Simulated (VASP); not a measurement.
# Nb3C2 (Pm-3m) in VASP: a series of runs

Runs on Nb3C2. Level: PBE. Tasks: single point, relaxation of cell and atoms.

Everything below comes from runs of VASP 6.6.1. Logs are shortened: lines on timing, memory, paths and dates and some standing lists are left out, and cuts for length are marked.

### Step 1. The cell of the first run

The structure is cubic, space group Pm-3m (No. 221). Conventional cell: a = 4.325 Å, b = 4.325 Å, c = 4.325 Å, α = 90.00°, β = 90.00°, γ = 90.00°. Nb (site symmetry 4/mmm) has 2 C at 2.16 Å within 2.9 Å. Within 2.9 Å of C (site symmetry m-3m) lie 6 Nb at 2.16 Å. Within 4.0 Å of C (site symmetry m-3m) lie 12 Nb at 3.06 Å and 8 C at 3.75 Å.

The cell was generated, and may not be a known phase.

### Step 2. Single point, PBE

INCAR reads:

```
PREC = Accurate
ENCUT = 520
EDIFF = 1E-7
ISMEAR = 0
SIGMA = 0.1
LREAL = False
LASPH = True
NELM = 60
ALGO = Normal
ISIF = 2
LWAVE = False
LCHARG = True
GGA = PE
LELF = True
LVHAR = True
NBANDS = 32
```

KPOINTS reads:

```
Automatic mesh
0
Gamma
  4 4 4
```

POSCAR reads:

```
Nb3C2
1.0
    4.3254565300      0.0000000000      0.0000000000
    0.0000000000      4.3254565300      0.0000000000
    0.0000000000      0.0000000000      4.3254565300
Nb C
3 2
Direct
    0.5000000000      0.0000000000      0.0000000000
    0.0000000000      0.5000000000      0.0000000000
    0.0000000000      0.0000000000      0.5000000000
    0.0000000000      0.0000000000      0.0000000000
    0.5000000000      0.5000000000      0.5000000000
```

Potentials or basis: VASP PAW PBE potentials, release 64 (Nb_sv, C).

Command:

```sh
$ cat potpaw_PBE.64/Nb_sv/POTCAR potpaw_PBE.64/C/POTCAR > POTCAR
$ mpirun -np 1 vasp_std > vasp.out
```

OUTCAR:

```text
PREC = Accurate
   ENCUT = 520
   EDIFF = 1E-7
   ISMEAR = 0
   LREAL = False
   LASPH = True
   NELM = 60
   ISIF = 2
   GGA = PE

 ion  position               nearest neighbor table
   1  0.500  0.000  0.000-   4 2.16   4 2.16
   2  0.000  0.500  0.000-   4 2.16   4 2.16
   3  0.000  0.000  0.500-   4 2.16   4 2.16
   4  0.000  0.000  0.000-   1 2.16   2 2.16   3 2.16   3 2.16   2 2.16   1 2.16
   5  0.500  0.500  0.500-

  LATTYP: Found a simple cubic cell.
 ALAT       =     4.3254565300

  Lattice vectors:

 A1 = (   4.3254565300,   0.0000000000,   0.0000000000)
 A2 = (   0.0000000000,   4.3254565300,   0.0000000000)
 A3 = (   0.0000000000,   0.0000000000,   4.3254565300)

Analysis of symmetry for initial positions (statically):
=====================================================================
 Subroutine PRICEL returns:
 Original cell was already a primitive cell.

 Routine SETGRP: Setting up the symmetry group for a
 simple cubic supercell.

 Subroutine GETGRP returns: Found 48 space group operations
 (whereof 48 operations were pure point group operations)
 out of a pool of 48 trial point group operations.

The static configuration has the point symmetry O_h .

Analysis of symmetry for dynamics (positions and initial velocities):
=====================================================================
 Subroutine PRICEL returns:
 Original cell was already a primitive cell.

 Routine SETGRP: Setting up the symmetry group for a
 simple cubic supercell.

 Subroutine GETGRP returns: Found 48 space group operations
 (whereof 48 operations were pure point group operations)
 out of a pool of 48 trial point group operations.

The dynamic configuration has the point symmetry O_h .

 Subroutine INISYM returns: Found 48 space group operations
 (whereof 48 operations are pure point group operations),
 and found     1 'primitive' translations

----------------------------------------------------------------------------------------

                                     Primitive cell

  volume of cell :      80.9274

  direct lattice vectors                    reciprocal lattice vectors
[... 73 lines left out ...]
   LNONCOLLINEAR =      F non collinear calculations
   LSORBIT =      F    spin-orbit coupling
   LASPH  =      T    aspherical Exc in radial PAW
   ENCUT  =  520.0 eV  38.22 Ry    6.18 a.u.   8.04  8.04  8.04*2*pi/ulx,y,z
   NELM   =     60;   NELMIN=  2; NELMDL= -5     # of ELM steps
   EDIFF  = 0.1E-06   stopping-criterion for ELM
   LREAL  =      F    real-space projection
   EDIFFG = 0.1E-05   stopping-criterion for IOM
   NSW    =      0    number of steps for IOM
   IBRION =     -1    ionic relax: 0-MD 1-quasi-New 2-CG
   NFREE  =      0    steps in history (QN), initial steepest desc. (CG)
   ISIF   =      2    stress and relaxation
   ISYM   =      2    0-nonsym 1-usesym 2-fastsym
   POTIM  = 0.5000    time-step for ionic-motion
   TEBEG  =    0.0;   TEEND  =   0.0 temperature during run
   PSTRESS=    0.0 pullay stress
   NELECT =      47.0000    total number of electrons
   NUPDOWN=      -1.0000    fix difference up-down
   EMIN   =  10.00;   EMAX   =-10.00  energy-range for DOS
   EFERMI =   0.00;   METHOD = LEGACY
   ISMEAR =     0;   SIGMA  =   0.10  broadening in eV -4-tet -1-fermi 0-gaus
   EFERMI_NEDOS =   21; number of points for ismear=-14 and -15
   IALGO  =     38    algorithm
   IMIX   =      4    mixing-type and parameters
     AMIX     =   0.40;   BMIX     =  1.00
     AMIX_MAG =   1.60;   BMIX_MAG =  1.00
  volume/ion in A,a.u.               =      16.19       109.23
  Fermi-wavevector in a.u.,A,eV,Ry     =   1.365868  2.581117 25.382978  1.865596
  Thomas-Fermi vector in A             =   2.492059
   LORBIT       =      0    0 simple, 1 ext, 2 COOP (PROOUT), +10 PAW based schemes
   GGA     = PE    functional components
   LHFCALC =     F    Hartree Fock is set to
   AEXX    =    0.0000 exact exchange contribution
   IVDW    =     0    specifies the selected vdW correction
   LEPSILON=     F    determine dielectric tensor
   LRPA    =     F    only Hartree local field effects (RPA)
 non-spin polarized calculation
 Gauss-broadening in eV      SIGMA  =   0.10
  energy-cutoff  :      520.00
  volume of cell :       80.93
 maximum number of plane-waves:      2201
   NGX = 17   NGY = 17   NGZ = 17

 number of electron      46.9999995 magnetization

 Free energy of the ion-electron system (eV)
  ---------------------------------------------------
  ext. energy  EPLUGINS =         0.00000000
  ---------------------------------------------------
  free energy    TOTEN  =       -43.94589201 eV

  energy without entropy =      -43.91190249  energy(sigma->0) =      -43.92889725

 E-fermi :   8.6227     XC(G=0): -11.5201

 val. band max:        8.5846627094   @ k =   0.5000   0.2500   0.2500
 cond. band min:       8.6823222293   @ k =   0.5000   0.5000   0.2500
 fundamental gap:      0.0976595199
 Fermi energy:         8.6226890897

 k-point     1 :       0.0000    0.0000    0.0000
  band No.  band energies     occupation
      1     -46.6309      2.00000
      2     -46.4810      2.00000
      3     -46.4810      2.00000
      4     -22.9806      2.00000
      5     -22.9806      2.00000
      6     -22.9806      2.00000
[... 339 lines left out ...]
     31      12.3919      0.00000
     32      12.3919      0.00000

------------------------ aborting loop because EDIFF is reached ----------------------------------------

  FORCE on cell =-STRESS in cart. coord.  units (eV):
  Direction    XX          YY          ZZ          XY          YZ          ZX
  --------------------------------------------------------------------------------------
  -------------------------------------------------------------------------------------
  Total       -7.8367039     -7.8367039     -7.8367039      0.0000000      0.0000000     -0.0000000
  in kB     -155.1487082   -155.1487082   -155.1487082      0.0000000      0.0000000     -0.0000000
  external PRESSURE =    -155.1487082 kB  Pullay stress =       0.0000000 kB

 VOLUME and BASIS-vectors are now :
 -----------------------------------------------------------------------------
  energy-cutoff  :      520.00
  volume of cell :       80.93
      direct lattice vectors                 reciprocal lattice vectors
     4.325456530  0.000000000  0.000000000     0.231189469  0.000000000  0.000000000
     0.000000000  4.325456530  0.000000000     0.000000000  0.231189469  0.000000000
     0.000000000  0.000000000  4.325456530     0.000000000  0.000000000  0.231189469

 POSITION                                       TOTAL-FORCE (eV/Angst)
 -----------------------------------------------------------------------------------
      2.16273      0.00000      0.00000         0.000000      0.000000      0.000000
      0.00000      2.16273      0.00000         0.000000      0.000000      0.000000
      0.00000      0.00000      2.16273         0.000000      0.000000      0.000000
      0.00000      0.00000      0.00000         0.000000      0.000000      0.000000
      2.16273      2.16273      2.16273         0.000000      0.000000      0.000000
 -----------------------------------------------------------------------------------
    total drift:                                0.000000      0.000000     -0.000000

  FREE ENERGIE OF THE ION-ELECTRON SYSTEM (eV)
  ---------------------------------------------------
  free  energy   TOTEN  =       -43.9458920063 eV

  energy  without entropy=      -43.9119024921  energy(sigma->0) =      -43.92889725
```

OSZICAR:

```text
N       E                     dE             d eps       ncg     rms          rms(c)
DAV:   1     0.519963556290E+03    0.51996E+03   -0.24940E+04   640   0.147E+03
DAV:   2    -0.723445578502E+01   -0.52720E+03   -0.50801E+03   824   0.585E+02
DAV:   3    -0.484470126740E+02   -0.41213E+02   -0.39482E+02  1112   0.121E+02
DAV:   4    -0.515758101977E+02   -0.31288E+01   -0.30857E+01  1064   0.279E+01
DAV:   5    -0.517028170830E+02   -0.12701E+00   -0.12644E+00  1064   0.618E+00    0.166E+01
DAV:   6    -0.444034151025E+02    0.72994E+01   -0.47228E+01   944   0.309E+01    0.624E+00
DAV:   7    -0.439988299392E+02    0.40459E+00   -0.45100E+00  1016   0.100E+01    0.318E+00
DAV:   8    -0.439543377384E+02    0.44492E-01   -0.56740E-01  1024   0.324E+00    0.209E+00
DAV:   9    -0.439440360144E+02    0.10302E-01   -0.10478E-01   896   0.195E+00    0.562E-01
DAV:  10    -0.439455517440E+02   -0.15157E-02   -0.16332E-02  1168   0.765E-01    0.302E-01
DAV:  11    -0.439458903487E+02   -0.33860E-03   -0.31484E-03  1016   0.370E-01    0.523E-02
DAV:  12    -0.439458962545E+02   -0.59058E-05   -0.24578E-04   904   0.123E-01    0.356E-02
DAV:  13    -0.439458926753E+02    0.35791E-05   -0.21259E-05  1072   0.315E-02    0.575E-03
DAV:  14    -0.439458922292E+02    0.44612E-06   -0.47228E-06   912   0.113E-02    0.298E-03
DAV:  15    -0.439458921184E+02    0.11086E-06   -0.79008E-07   832   0.373E-03    0.870E-04
DAV:  16    -0.439458920065E+02    0.11189E-06   -0.65948E-08   544   0.208E-03    0.107E-03
DAV:  17    -0.439458920063E+02    0.13461E-09   -0.27406E-08   560   0.140E-03
   1 F= -.43945892E+02 E0= -.43928897E+02  d E =-.339895E-01
```

Wall time 14 s (1 thread of Intel Xeon 6975P-C (Granite Rapids), shared host); peak memory 0.18 GiB.

What came out:

```yaml
Free_energy: -43.9459 eV
Pressure: -15.5 GPa
Band_gap_on_the_k_mesh: zero (an odd number of electrons rules out a gap without spin polarisation)
```

Levels at points of the mesh, in eV from the Fermi level:
| k point | band 21 | band 22 | band 23 | band 24 | band 25 | band 26 |
| --- | --- | --- | --- | --- | --- | --- |
| (0.00, 0.00, 0.00) | -1.90 | -1.90 | -0.71 | -0.33 | -0.33 | -0.33 |
| (0.50, 0.00, 0.00) | -2.30 | -0.76 | -0.06 | 0.49 | 0.59 | 0.63 |
| (0.50, 0.50, 0.00) | -0.42 | -0.42 | -0.26 | -0.26 | 0.94 | 1.02 |
| (0.50, 0.50, 0.50) | -0.37 | -0.37 | -0.37 | -0.28 | -0.28 | -0.28 |

Caveat: the k points lie up to 0.36 Å⁻¹ apart, too coarse for converged energies and pressures of a metal.

### Step 3. Single point, PBE

This run uses another cell than the first one, of 14.57 Å³/atom.

INCAR reads:

```
SYSTEM = Nb3C2
PREC = Accurate
ENCUT = 520
EDIFF = 1E-6
ISMEAR = 0
SIGMA = 0.1
LREAL = .FALSE.
LASPH = .TRUE.
NELM = 100
ALGO = Normal
ISIF = 2
LWAVE = .FALSE.
LCHARG = .FALSE.
GGA = PE
NBANDS = 32
```

KPOINTS reads:

```
regular mesh
0
G
  10 10 10
  0 0 0
```

Edit POSCAR of step 2 so:

```diff
@@ -2,5 +2,5 @@
 1.0
-    4.3254565300      0.0000000000      0.0000000000
-    0.0000000000      4.3254565300      0.0000000000
-    0.0000000000      0.0000000000      4.3254565300
+    4.1763309475      0.0000000000      0.0000000000
+    0.0000000000      4.1763309475      0.0000000000
+    0.0000000000      0.0000000000      4.1763309475
 Nb C
```

Potentials or basis: VASP PAW PBE potentials, release 64 (Nb_sv, C).

Command:

```sh
$ cat potpaw_PBE.64/Nb_sv/POTCAR potpaw_PBE.64/C/POTCAR > POTCAR
$ mpirun -np 1 vasp_std > vasp.out
```

It took 39 s on 1 thread of Intel Xeon 6975P-C (Granite Rapids), shared host; peak memory 0.23 GiB.

It converged, with:

- Free energy: -44.4196 eV
- Pressure: -0.3 GPa
- Band gap on the k mesh: zero (an odd number of electrons rules out a gap without spin polarisation)

Levels at points of the mesh, in eV from the Fermi level:
```
           k point  band 21  band 22  band 23  band 24  band 25  band 26  band 27  band 28
(0.00, 0.00, 0.00)    -1.87    -1.87    -0.39    -0.39    -0.39    -0.32     1.51     1.51
(0.50, 0.00, 0.00)    -2.69    -0.91    -0.09     0.57     0.66     0.66     0.83     1.86
(0.50, 0.50, 0.00)    -0.49    -0.49    -0.32    -0.32     1.05     1.24     1.41     1.97
(0.50, 0.50, 0.50)    -0.45    -0.45    -0.45    -0.34    -0.34    -0.34     0.06     2.37
```

### Step 4. Relaxation of cell and atoms, PBE

This run uses another cell than the first one, of 14.61 Å³/atom.

INCAR reads:

```
ALGO     = Normal         # electronic algorithm
EDIFF    = 1E-7           # SCF threshold, eV
EDIFFG   = -0.01          # ionic threshold
ENCUT    = 600            # plane-wave cutoff, eV
GGA      = PE             # functional
IBRION   = 2              # ionic algorithm
ISIF     = 3              # what is computed and relaxed
ISMEAR   = 0              # smearing method
LASPH    = T              # aspherical terms in the spheres
LCHARG   = F              # write CHGCAR
LREAL    = F              # projectors in reciprocal space
LWAVE    = F              # write WAVECAR
NELM     = 60             # most SCF steps
NSW      = 100            # ionic steps
PREC     = Accurate       # precision mode
SIGMA    = 0.1            # smearing width, eV
```

KPOINTS reads:

```
k-points
0
Gamma
  10 10 10
```

Edit POSCAR of step 3 so:

```diff
@@ -2,5 +2,5 @@
 1.0
-    4.1763309475      0.0000000000      0.0000000000
-    0.0000000000      4.1763309475      0.0000000000
-    0.0000000000      0.0000000000      4.1763309475
+    4.1803496546      0.0000000000      0.0000000000
+    0.0000000000      4.1803496546      0.0000000000
+    0.0000000000      0.0000000000      4.1803496546
 Nb C
```

Potentials or basis: VASP PAW PBE potentials, release 64 (Nb_sv, C).

Command:

```sh
$ cat potpaw_PBE.64/Nb_sv/POTCAR potpaw_PBE.64/C/POTCAR > POTCAR
$ mpirun -np 1 vasp_std > vasp.out
```

OUTCAR:

```text
EDIFF = 1E-7
   EDIFFG = -0.01
   ENCUT = 600
   GGA = PE
   IBRION = 2
   ISIF = 3
   ISMEAR = 0
   LASPH = T
   LREAL = F
   NELM = 60
   NSW = 100
   PREC = Accurate

 ion  position               nearest neighbor table
   1  0.500  0.000  0.000-   4 2.09   4 2.09   2 2.96   3 2.96   2 2.96   2 2.96   3 2.96   3 2.96
                             3 2.96   2 2.96
   2  0.000  0.500  0.000-   4 2.09   4 2.09   1 2.96   3 2.96   1 2.96   3 2.96   3 2.96   3 2.96
                             1 2.96   1 2.96
   3  0.000  0.000  0.500-   4 2.09   4 2.09   1 2.96   1 2.96   2 2.96   2 2.96   2 2.96   2 2.96
                             1 2.96   1 2.96
   4  0.000  0.000  0.000-   1 2.09   2 2.09   3 2.09   3 2.09   2 2.09   1 2.09
   5  0.500  0.500  0.500-

  LATTYP: Found a simple cubic cell.
 ALAT       =     4.1803496546

  Lattice vectors:

 A1 = (   4.1803496546,   0.0000000000,   0.0000000000)
 A2 = (   0.0000000000,   4.1803496546,   0.0000000000)
 A3 = (   0.0000000000,   0.0000000000,   4.1803496546)

[... 227 lines left out ...]
 fundamental gap:      0.0015187742
 Fermi energy:        10.0475479198

 k-point     1 :       0.0000    0.0000    0.0000
  band No.  band energies     occupation
      1     -45.0714      2.00000
      2     -44.8293      2.00000
      3     -44.8293      2.00000
      4     -21.6061      2.00000
      5     -21.6061      2.00000
      6     -21.6061      2.00000
[... 773 lines left out ...]
--------------------------------------- Ionic step        3  -------------------------------------------

 number of electron      47.0000003 magnetization

 Free energy of the ion-electron system (eV)
  ---------------------------------------------------
  ext. energy  EPLUGINS =         0.00000000
  ---------------------------------------------------
  free energy    TOTEN  =       -44.42084115 eV

  energy without entropy =      -44.38009087  energy(sigma->0) =      -44.40046601

 E-fermi :   9.9597     XC(G=0): -12.0443

 val. band max:        9.9565216320   @ k =   0.3000   0.2000   0.2000
 cond. band min:       9.9598190842   @ k =   0.5000   0.4000   0.2000
 fundamental gap:      0.0032974522
 Fermi energy:         9.9597007321

 k-point     1 :       0.0000    0.0000    0.0000
  band No.  band energies     occupation
      1     -45.1670      2.00000
      2     -44.9316      2.00000
      3     -44.9316      2.00000
      4     -21.6890      2.00000
      5     -21.6890      2.00000
      6     -21.6890      2.00000
[... 767 lines left out ...]
  FREE ENERGIE OF THE ION-ELECTRON SYSTEM (eV)
  ---------------------------------------------------
  free  energy   TOTEN  =       -44.4208411528 eV

  energy  without entropy=      -44.3800908709  energy(sigma->0) =      -44.40046601

 reached required accuracy - stopping structural energy minimisation
```

CONTCAR:

```text
Nb3C2
   1.00000000000000
     4.1737422542854867    0.0000000000000000    0.0000000000000000
    -0.0000000000000000    4.1737422542854867   -0.0000000000000000
    -0.0000000000000000   -0.0000000000000000    4.1737422542854867
  Nb              C
     3     2
Direct
     0.5000000000000000    0.0000000000000000    0.0000000000000000
     0.0000000000000000    0.5000000000000000    0.0000000000000000
     0.0000000000000000    0.0000000000000000    0.5000000000000000
     0.0000000000000000    0.0000000000000000    0.0000000000000000
     0.5000000000000000    0.5000000000000000    0.5000000000000000

  0.00000000E+00  0.00000000E+00  0.00000000E+00
  0.00000000E+00  0.00000000E+00  0.00000000E+00
  0.00000000E+00  0.00000000E+00  0.00000000E+00
  0.00000000E+00  0.00000000E+00  0.00000000E+00
  0.00000000E+00  0.00000000E+00  0.00000000E+00
```

Wall time 3.1 min (1 thread of Intel Xeon 6975P-C (Granite Rapids), shared host); peak memory 0.28 GiB.

What came out:

```yaml
Free_energy: -44.4208 eV
Relaxed_volume: 14.54 Å³/atom
Relaxed_cell: a = 4.174 Å, b = 4.174 Å, c = 4.174 Å, α = 90.00°, β = 90.00°, γ = 90.00°
Space_group_after_relaxing_to_0.1_Å: Pm-3m (No. 221)
Energy_gained_by_relaxing: 0.2 meV/atom
Ionic_steps: 3
Pressure_after_relaxing: 0.0 GPa
Band_gap_on_the_k_mesh: zero (an odd number of electrons rules out a gap without spin polarisation)
```

The path:
```csv
step,energy change (eV),largest force (eV/Å),pressure (GPa),volume (Å³)
1,0.0000,0.0000,-0.87,73.05
2,0.0010,0.0000,1.28,72.22
3,-0.0009,0.0000,0.00,72.71
```

Final structure:
```yaml
crystal:
  lattice:
    - [4.17374, 0.00000, 0.00000]
    - [0.00000, 4.17374, 0.00000]
    - [0.00000, 0.00000, 4.17374]
  atoms:
    - { symbol: Nb, position: [0.50000, 0.00000, 0.00000] }
    - { symbol: Nb, position: [0.00000, 0.50000, 0.00000] }
    - { symbol: Nb, position: [0.00000, 0.00000, 0.50000] }
    - { symbol: C, position: [0.00000, 0.00000, 0.00000] }
    - { symbol: C, position: [0.50000, 0.50000, 0.50000] }
```

### Step 5. Overview

```csv
task,cell,k mesh,cutoff (eV),gap on the mesh (eV),pressure (GPa)
single point,"a = 4.325 Å, 5 atoms",4 × 4 × 4,520,none,-15.5
single point,"a = 4.176 Å, 5 atoms",10 × 10 × 10,520,none,-0.3
relaxation of cell and atoms,"relaxed from a = 4.180 Å, 5 atoms",10 × 10 × 10,600,none,0.0
```

Alike in all rows: level PBE; potentials or basis VASP PAW PBE potentials, release 64 (Nb_sv, C); no spin polarisation; smearing gaussian 0.1 eV.

Caveats: some runs use coarse meshes.

Total energies depend on the potentials used, so only differences within one code and one set of settings carry meaning.

The gap in the log of VASP goes by the Fermi energy; the results here count the filled bands.